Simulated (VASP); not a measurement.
Set up this calculation in VASP 6.6.1, as the native input.

```yaml
Task: relaxation of cell and atoms
Functional: LDA
Potentials_or_basis: VASP PAW LDA potentials, release 64 (Ti_sv, Rh_pv)
Cutoff: 500 eV
k_mesh: 7 × 7 × 7
Occupations: gaussian, width 0.05 eV
Spin: no spin polarisation
Dipole_correction: no
Further_INCAR_settings: ALGO = Normal; EDIFF = 1e-07; IBRION = 2; EDIFFG = -0.01; NSW = 80; ISIF = 3
```

The structure of TiRh lies in POSCAR:

```
TiRh
1.0
    3.1152000000      0.0000000000      0.0000000000
    0.0000000000      3.1152000000      0.0000000000
    0.0000000000      0.0000000000      3.1152000000
Ti Rh
1 1
Direct
    0.5000000000      0.5000000000      0.5000000000
    0.0000000000      0.0000000000      0.0000000000
```

The input as run:

INCAR

```
SYSTEM = TiRh
PREC = Accurate
ENCUT = 500
EDIFF = 1E-7
ISMEAR = 0
SIGMA = 0.05
LREAL = .FALSE.
LASPH = .TRUE.
NELM = 120
ALGO = Normal
ISIF = 3
LWAVE = .FALSE.
LCHARG = .FALSE.
GGA = CA
IBRION = 2
NSW = 80
EDIFFG = -0.01
GGA_COMPAT = .FALSE.
NELMIN = 4
```

KPOINTS

```
regular mesh
0
G
  7 7 7
  0 0 0
```

Potentials or basis: VASP PAW LDA potentials, release 64 (Ti_sv, Rh_pv).

The run is started by

```bash
$ cat potpaw_LDA.64/Ti_sv/POTCAR potpaw_LDA.64/Rh_pv/POTCAR > POTCAR
$ mpirun -np 1 vasp_std > vasp.out
```

It gave:

```yaml
Relaxed_volume: 14.09 Å³/atom
Relaxed_cell: a = 3.043 Å, b = 3.043 Å, c = 3.043 Å, α = 90.00°, β = 90.00°, γ = 90.00°
Space_group_after_relaxing_to_0.1_Å: Pm-3m (No. 221)
Energy_gained_by_relaxing: 45.3 meV/atom
Ionic_steps: 4
Pressure_after_relaxing: -0.1 GPa
Band_gap_on_the_k_mesh: zero (an odd number of electrons rules out a gap without spin polarisation)
```

It took 14 s on 1 thread of Intel Xeon 8481C (shared host), peak memory 0.14 GiB.
